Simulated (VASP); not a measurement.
# PbSe (R-3m) in VASP: notebook

The runs below take PbSe through single point, with PBE, r2SCAN.

All numbers are computed with VASP 6.6.1; they aren't measurements. Logs are shortened: lines on timing, memory, paths and dates and some standing lists are left out, and cuts for length are marked.

## 1. The cell of the first run

Symmetry: R-3m, No. 166, trigonal system. The conventional cell has a = 4.281 Å, b = 4.281 Å, c = 10.917 Å, α = 90.00°, β = 90.00°, γ = 120.00°. Within 4.0 Å of Pb (site symmetry -3m) lie 6 Se at 3.07 Å. Within 4.0 Å of Se (site symmetry -3m) lie 6 Pb at 3.07 Å.

## 2. Single point, PBE (epitaxial 111 strain -2.0%)

Input file INCAR:

```
PREC = Accurate
ENCUT = 520
EDIFF = 1E-6
ISMEAR = -1
SIGMA = 0.02
LREAL = False
LASPH = True
NELM = 60
ALGO = Normal
ISIF = 2
LWAVE = False
LCHARG = True
GGA = PE
LELF = True
LVHAR = True
NBANDS = 17
```

Input file KPOINTS:

```
Automatic mesh
0
Gamma
  8 8 8
```

Input file POSCAR:

```
PbSe
1.0
    0.0830198070      3.1099479822      3.1099479822
    3.1099479822      0.0830198070      3.1099479822
    3.1099479822      3.1099479822      0.0830198070
Pb Se
1 1
Direct
    0.0000000000      0.0000000000      0.0000000000
    0.5000000000      0.5000000000      0.5000000000
```

Potentials or basis: VASP PAW PBE potentials, release 64 (Pb_d, Se).

Launch:

```bash
cat potpaw_PBE.64/Pb_d/POTCAR potpaw_PBE.64/Se/POTCAR > POTCAR
mpirun -np 1 vasp_std > vasp.out
```

OUTCAR:

```text
PREC = Accurate
   ENCUT = 520
   EDIFF = 1E-6
   ISMEAR = -1
   LREAL = False
   LASPH = True
   NELM = 60
   ISIF = 2
   GGA = PE

 ion  position               nearest neighbor table
   1  0.000  0.000  0.000-   2 3.07   2 3.07   2 3.07   2 3.07   2 3.07   2 3.07
   2  0.500  0.500  0.500-   1 3.07   1 3.07   1 3.07   1 3.07   1 3.07   1 3.07

  LATTYP: Found a trigonal (rhomboedric) cell.
 ALAT       =     4.3989140924
 COS(alpha) =     0.5265073187

  Lattice vectors:

 A1 = (   0.0830198070,   3.1099479822,   3.1099479822)
 A2 = (   3.1099479822,   0.0830198070,   3.1099479822)
 A3 = (   3.1099479822,   3.1099479822,   0.0830198070)

Analysis of symmetry for initial positions (statically):
=====================================================================
 Subroutine PRICEL returns:
 Original cell was already a primitive cell.

 Routine SETGRP: Setting up the symmetry group for a
 trigonal (rhombohedral) supercell.

 Subroutine GETGRP returns: Found 12 space group operations
 (whereof 12 operations were pure point group operations)
 out of a pool of 12 trial point group operations.

The static configuration has the point symmetry D_3d.

Analysis of symmetry for dynamics (positions and initial velocities):
=====================================================================
 Subroutine PRICEL returns:
 Original cell was already a primitive cell.

 Routine SETGRP: Setting up the symmetry group for a
 trigonal (rhombohedral) supercell.

 Subroutine GETGRP returns: Found 12 space group operations
 (whereof 12 operations were pure point group operations)
 out of a pool of 12 trial point group operations.

The dynamic configuration has the point symmetry D_3d.

 Subroutine INISYM returns: Found 12 space group operations
 (whereof 12 operations are pure point group operations),
 and found     1 'primitive' translations

----------------------------------------------------------------------------------------

                                     Primitive cell

  volume of cell :      57.7492

  direct lattice vectors                    reciprocal lattice vectors
     0.083019807  3.109947982  3.109947982    -0.167359711  0.163008220  0.163008220
     3.109947982  0.083019807  3.109947982     0.163008220 -0.167359711  0.163008220
     3.109947982  3.109947982  0.083019807     0.163008220  0.163008220 -0.167359711

  length of vectors
     4.398914092  4.398914092  4.398914092     0.284873011  0.284873011  0.284873011

  position of ions in fractional coordinates (direct lattice)
[... 72 lines left out ...]
   ICHARG =      2    charge: 1-file 2-atom 10-const
   ISPIN  =      1    spin polarized calculation?
   LNONCOLLINEAR =      F non collinear calculations
   LSORBIT =      F    spin-orbit coupling
   LASPH  =      T    aspherical Exc in radial PAW
   ENCUT  =  520.0 eV  38.22 Ry    6.18 a.u.   8.18  8.18  8.18*2*pi/ulx,y,z
   NELM   =     60;   NELMIN=  2; NELMDL= -5     # of ELM steps
   EDIFF  = 0.1E-05   stopping-criterion for ELM
   LREAL  =      F    real-space projection
[... 7 lines left out ...]
   TEBEG  =    0.0;   TEEND  =   0.0 temperature during run
   PSTRESS=    0.0 pullay stress
   NELECT =      20.0000    total number of electrons
   NUPDOWN=      -1.0000    fix difference up-down
   EMIN   =  10.00;   EMAX   =-10.00  energy-range for DOS
   EFERMI =   0.00;   METHOD = LEGACY
   ISMEAR =    -1;   SIGMA  =   0.02  broadening in eV -4-tet -1-fermi 0-gaus
   EFERMI_NEDOS =   21; number of points for ismear=-14 and -15
   IALGO  =     38    algorithm
   IMIX   =      4    mixing-type and parameters
     AMIX     =   0.40;   BMIX     =  1.00
     AMIX_MAG =   1.60;   BMIX_MAG =  1.00
  volume/ion in A,a.u.               =      28.87       194.86
  Fermi-wavevector in a.u.,A,eV,Ry     =   1.149660  2.172543 17.983080  1.321719
  Thomas-Fermi vector in A             =   2.286329
   LORBIT       =      0    0 simple, 1 ext, 2 COOP (PROOUT), +10 PAW based schemes
   GGA     = PE    functional components
   LHFCALC =     F    Hartree Fock is set to
   AEXX    =    0.0000 exact exchange contribution
   IVDW    =     0    specifies the selected vdW correction
   LEPSILON=     F    determine dielectric tensor
   LRPA    =     F    only Hartree local field effects (RPA)
 non-spin polarized calculation
  energy-cutoff  :      520.00
  volume of cell :       57.75
 maximum number of plane-waves:      1572
 NGX is ok and might be reduce to    36

 number of electron      19.9999998 magnetization

 Free energy of the ion-electron system (eV)
  ---------------------------------------------------
  ext. energy  EPLUGINS =         0.00000000
  ---------------------------------------------------
  free energy    TOTEN  =        -8.17723207 eV

  energy without entropy =       -8.17710533  energy(sigma->0) =       -8.17716870

 E-fermi :   5.1576     XC(G=0):  -9.4990

 val. band max:        5.1418018111   @ k =   0.5000   0.5000   0.5000
 cond. band min:       5.2006906473   @ k =   0.5000   0.0000   0.0000
 fundamental gap:      0.0588888362
 Fermi energy:         5.1576194106

 k-point     1 :       0.0000    0.0000    0.0000
  band No.  band energies     occupation
      1     -11.8545      2.00000
      2     -11.8545      2.00000
      3     -11.8456      2.00000
      4     -11.8385      2.00000
      5     -11.8385      2.00000
      6      -8.5495      2.00000
[... 457 lines left out ...]
      4     -11.8338      2.00000
      5     -11.8222      2.00000
      6      -7.8895      2.00000
[... 9 lines left out ...]
     16      14.0828      0.00000
     17      15.5841      0.00000

 [... further k-points ...]

------------------------ aborting loop because EDIFF is reached ----------------------------------------

  FORCE on cell =-STRESS in cart. coord.  units (eV):
  Direction    XX          YY          ZZ          XY          YZ          ZX
  --------------------------------------------------------------------------------------
  -------------------------------------------------------------------------------------
  Total        0.7067963      0.7067963      0.7067963     -0.1707399     -0.1707399     -0.1707399
  in kB       19.6091658     19.6091658     19.6091658     -4.7369616     -4.7369616     -4.7369616
  external PRESSURE =      19.6091658 kB  Pullay stress =       0.0000000 kB

 VOLUME and BASIS-vectors are now :
 -----------------------------------------------------------------------------
  energy-cutoff  :      520.00
  volume of cell :       57.75
      direct lattice vectors                 reciprocal lattice vectors
     0.083019807  3.109947982  3.109947982    -0.167359711  0.163008220  0.163008220
     3.109947982  0.083019807  3.109947982     0.163008220 -0.167359711  0.163008220
     3.109947982  3.109947982  0.083019807     0.163008220  0.163008220 -0.167359711

 POSITION                                       TOTAL-FORCE (eV/Angst)
 -----------------------------------------------------------------------------------
      0.00000      0.00000      0.00000        -0.000000      0.000000      0.000000
      3.15146      3.15146      3.15146         0.000000     -0.000000     -0.000000
 -----------------------------------------------------------------------------------
    total drift:                               -0.000000      0.000000      0.000000

  FREE ENERGIE OF THE ION-ELECTRON SYSTEM (eV)
  ---------------------------------------------------
  free  energy   TOTEN  =        -8.1772320693 eV

  energy  without entropy=       -8.1771053316  energy(sigma->0) =       -8.17716870
```

stdout:

```text
POSCAR found type information on POSCAR PbSe
 POSCAR found :  2 types and       2 ions
 scaLAPACK will be used
 LDA part: xc-table for (Slater+PW92), standard interpolation
 POSCAR, INCAR and KPOINTS ok, starting setup
 FFT: planning ... GRIDC
 FFT: planning ... GRID_SOFT
 FFT: planning ... GRID
 WAVECAR not read
 entering main loop
```

Run time: 50 s. Hardware: 1 thread of Intel Xeon Platinum 8488C (Sapphire Rapids), shared host; peak memory 0.23 GiB.

What came out:

```
Free energy            : -8.1772 eV
Pressure               : 2.0 GPa
Band gap on the k mesh : 0.06 eV (least direct gap 0.28 eV)
```

Stress tensor (GPa, compression positive):
```
 1.96 -0.47 -0.47
-0.47  1.96 -0.47
-0.47 -0.47  1.96
```

Levels at points of the mesh, in eV from the valence-band top:
| k point | band 6 | band 7 | band 8 | band 9 | band 10 | band 11 | band 12 | band 13 | band 14 | band 15 |
| --- | --- | --- | --- | --- | --- | --- | --- | --- | --- | --- |
| (0.00, 0.00, 0.00) | -13.69 | -6.49 | -2.22 | -1.89 | -1.89 | 4.52 | 4.52 | 4.58 | 6.05 | 6.55 |
| (0.50, 0.00, 0.00) | -12.63 | -8.88 | -1.70 | -1.57 | -0.23 | 0.06 | 1.43 | 1.57 | 8.39 | 9.39 |
| (0.50, 0.50, 0.00) | -12.28 | -7.53 | -5.08 | -3.47 | -3.22 | 3.57 | 5.35 | 5.38 | 5.93 | 11.06 |
| (0.50, 0.50, 0.50) | -12.69 | -9.05 | -1.49 | -1.49 | 0.00 | 0.34 | 1.76 | 1.76 | 8.31 | 9.78 |

Caveat: the cell differs from its parent crystal (epitaxial 111 strain -2.0%); spin-orbit coupling is left out, which moves the levels of the heavy elements.

## 3. Single point, PBE (epitaxial 111 strain -1.0%)

Input file INCAR:

```
SYSTEM = PbSe
PREC     = Accurate       ! precision mode
ENCUT    = 520            ! plane-wave cutoff, eV
EDIFF    = 1E-6           ! SCF threshold, eV
ISMEAR   = -1             ! smearing method
SIGMA    = 0.02           ! smearing width, eV
LREAL    = .FALSE.        ! projectors in reciprocal space
LASPH    = .TRUE.         ! aspherical terms in the spheres
NELM     = 80             ! most SCF steps
ALGO     = Normal         ! electronic algorithm
ISIF     = 2              ! what is computed and relaxed
LWAVE    = .FALSE.        ! write WAVECAR
LCHARG   = .FALSE.        ! write CHGCAR
GGA      = PE             ! functional
NBANDS   = 17             ! bands
```

Input file KPOINTS:

```
regular mesh
0
G
  8 8 8
  0 0 0
```

Input file POSCAR:

```
PbSe
1.0
    0.0413749616      3.0991901589      3.0991901589
    3.0991901589      0.0413749616      3.0991901589
    3.0991901589      3.0991901589      0.0413749616
Pb Se
1 1
Direct
    0.0000000000      0.0000000000      0.0000000000
    0.5000000000      0.5000000000      0.5000000000
```

Potentials or basis: VASP PAW PBE potentials, release 64 (Pb_d, Se).

Launch:

```bash
cat potpaw_PBE.64/Pb_d/POTCAR potpaw_PBE.64/Se/POTCAR > POTCAR
mpirun -np 1 vasp_std > vasp.out
```

It took 52 s on 1 thread of Intel Xeon Platinum 8488C (Sapphire Rapids), shared host; peak memory 0.23 GiB.

It converged, with:

- Free energy: -8.1890 eV
- Pressure: 1.4 GPa
- Band gap on the k mesh: 0.23 eV (least direct gap 0.34 eV)

Stress tensor (GPa, compression positive):
```
 1.44 -0.24 -0.24
-0.24  1.44 -0.24
-0.24 -0.24  1.44
```

Levels at points of the mesh, in eV from the valence-band top:
```csv
k point,band 6,band 7,band 8,band 9,band 10,band 11,band 12,band 13,band 14,band 15
"(0.00, 0.00, 0.00)",-13.52,-6.40,-1.97,-1.82,-1.82,4.59,4.59,4.63,6.32,6.57
"(0.50, 0.00, 0.00)",-12.48,-8.76,-1.52,-1.46,-0.11,0.23,1.60,1.67,8.47,9.78
"(0.50, 0.50, 0.00)",-12.15,-7.42,-4.91,-3.26,-3.13,3.70,5.46,5.46,5.92,11.17
"(0.50, 0.50, 0.50)",-12.51,-8.84,-1.42,-1.42,0.00,0.36,1.77,1.77,8.42,9.96
```

Caveat: the cell differs from its parent crystal (epitaxial 111 strain -1.0%); spin-orbit coupling is left out, which moves the levels of the heavy elements.

[end of part 1 of 2]
